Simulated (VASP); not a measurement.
Here is a VASP 6.6.1 calculation.

Contents of INCAR:

```
SYSTEM = Li16H
PREC = Accurate ; ENCUT = 520
EDIFF = 1E-6 ; ISMEAR = -1
SIGMA = 0.05 ; LREAL = Auto
LASPH = .TRUE. ; NELM = 100
ALGO = Normal ; ISIF = 2
LWAVE = .FALSE. ; LCHARG = .FALSE.
GGA = PE ; NBANDS = 38
```

The input KPOINTS:

```
regular mesh
0
G
  4 4 4
  0 0 0
```

Contents of POSCAR:

```
Li16H
1.0
    6.9800000000      0.0000000000      0.0000000000
    0.0000000000      6.9800000000      0.0000000000
    0.0000000000      0.0000000000      6.9800000000
Li H
16 1
Direct
    0.0301730659      0.0010346705     -0.0012584527
    0.4698541547      0.0009590258     -0.0014732092
    0.0092806590      0.5011775072      0.0076561605
   -0.0138795129      0.0004555874      0.5190839542
    0.2496517192      0.2274017192      0.2535277937
    0.4906522923      0.5011494269      0.0076077364
    0.5140366762      0.0004446991      0.5191391117
    0.7496017192      0.2396402579      0.2390687679
   -0.0120224928      0.5004942693      0.4851260745
    0.2497213467      0.7721876791      0.2545732092
    0.2498414040      0.2658712034      0.7283090258
    0.5117561605      0.5004757880      0.4850444126
    0.7496416905      0.7603406877      0.2395972779
    0.7498603152      0.2555542980      0.7675426934
    0.2498465616      0.7341287966      0.7286666189
    0.7498868195      0.7456401146      0.7680464183
    0.2503886819     -0.0012435530      0.1327964183
```

Potentials or basis: VASP PAW PBE potentials, release 64 (Li_sv, H).

Command:

```sh
$ cat potpaw_PBE.64/Li_sv/POTCAR potpaw_PBE.64/H/POTCAR > POTCAR
$ mpirun -np 1 vasp_std > vasp.out
```

Question: Estimate the largest force.

Answer: 0.027 eV/Å.

Question: What does it give for the band gap on the k mesh?

Answer: Zero (an odd number of electrons rules out a gap without spin polarisation).

Forces in eV/Å, atoms in the order of the input:
```
Li  -0.016 -0.011 -0.012
Li   0.017 -0.009 -0.012
Li  -0.005 -0.014 -0.006
Li  -0.014 -0.004 -0.006
Li   0.003 -0.002  0.012
Li   0.002 -0.013 -0.006
Li   0.008 -0.003 -0.006
Li   0.003  0.010  0.008
Li   0.002 -0.005 -0.008
Li   0.002  0.005  0.010
Li   0.002  0.011  0.008
Li  -0.004 -0.004 -0.006
Li   0.004  0.004  0.007
Li   0.001  0.010  0.007
Li   0.001  0.004  0.004
Li   0.001 -0.003  0.002
H   -0.009  0.025  0.003
```

Run time: the PBE single point behind this (17 atoms in its input) took 7.5 min of wall time on one MPI rank of AMD EPYC 9R45 (Zen 5). The host was shared with other jobs, which can slow a run.
